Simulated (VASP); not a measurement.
## Fe: relaxation of cell and atoms with LDA

The system is Fe.

```
CELL_PARAMETERS angstrom
2.16696 0.00000 0.00000
-1.08348 1.87664 0.00000
0.00000 0.00000 7.04262
ATOMIC_POSITIONS crystal
Fe 0.00000 0.00000 0.00000
Fe 0.00000 0.00000 0.50000
Fe 0.33333 0.66667 0.25000
Fe 0.66667 0.33333 0.75000
```

This isn't the form of Fe at room conditions, which is bcc.

| Item | Value |
| --- | --- |
| Program | VASP 6.6.1 |
| Task | relaxation of cell and atoms |
| Functional | LDA |
| Potentials or basis | VASP PAW LDA potentials, release 64 (Fe) |
| Cutoff | 600 eV |
| k mesh | 16 × 16 × 5 |
| Occupations | fermi-dirac, width 0.05 eV |
| Spin | collinear spin, ferromagnetic start |
| Starting moments | [2.5, 2.5, 2.5, 2.5] μB |
| Target pressure | 210 GPa |
| Dipole correction | no |
| Further INCAR settings | ALGO = Normal; EDIFF = 1e-06; IBRION = 2; EDIFFG = -0.005; NSW = 60; ISIF = 3 |

The relaxed volume is 7.06 Å³/atom, the relaxed cell is a = 2.162 Å, b = 2.162 Å, c = 6.979 Å, α = 90.00°, β = 90.00°, γ = 120.00° and the space group after relaxing (to 0.1 Å) is P6_3/mmc (No. 194). The energy change on relaxing (the run minimises the enthalpy) is +124.3 meV/atom and the ionic steps are 6. The pressure after relaxing is 210.0 GPa. The band gap on the k mesh is zero (filled and empty bands overlap). The net moment is 0.00 μB per cell.

The path:
| step | energy change (eV) | largest force (eV/Å) | pressure (GPa) | volume (Å³) |
| --- | --- | --- | --- | --- |
| 1 | 0.0000 | 0.0000 | 194.16 | 28.64 |
| 2 | 4.5735 | 0.0000 | 331.57 | 25.80 |
| 3 | 0.4916 | 0.0000 | 209.72 | 28.25 |
| 4 | 0.5170 | 0.0000 | 210.52 | 28.23 |
| 5 | 0.4765 | 0.0000 | 209.32 | 28.26 |
| 6 | 0.4971 | 0.0000 | 209.96 | 28.24 |

Final structure:
```xyz
4
Lattice="2.1617 0.0000 0.0000 -1.0808 1.8721 0.0000 0.0000 0.0000 6.9789" Properties=species:S:1:pos:R:3 pbc="T T T"
Fe    0.0000    0.0000    6.9789
Fe    0.0000    0.0000    3.4895
Fe    0.0000    1.2481    1.7447
Fe    1.0808    0.6240    5.2342
```

Levels at points of the mesh, in eV from the Fermi level:
Spin up:
```
           k point  band 14  band 15  band 16  band 17  band 18  band 19
(0.00, 0.00, 0.00)    -2.33    -2.33    -0.83    -0.83    -0.05    -0.05
(0.50, 0.00, 0.00)     1.55     1.59     1.60     1.71     1.74     1.93
```
Spin down:
```
           k point  band 13  band 14  band 15  band 16  band 17  band 18  band 19  band 20
(0.00, 0.00, 0.00)    -2.48    -2.33    -2.33    -0.83    -0.83    -0.05    -0.05     0.59
(0.50, 0.00, 0.00)    -0.98     1.55     1.59     1.60     1.71     1.74     1.93     1.99
```

Run time: 4.1 min on 1 thread of AMD EPYC 9R45 96-Core Processor (Zen 5), on a shared host, peak memory 0.19 GiB.

Caveat: the cell is relaxed towards a set pressure, so the run minimises the enthalpy, not the energy; the moments typed at the start vanished in this run.
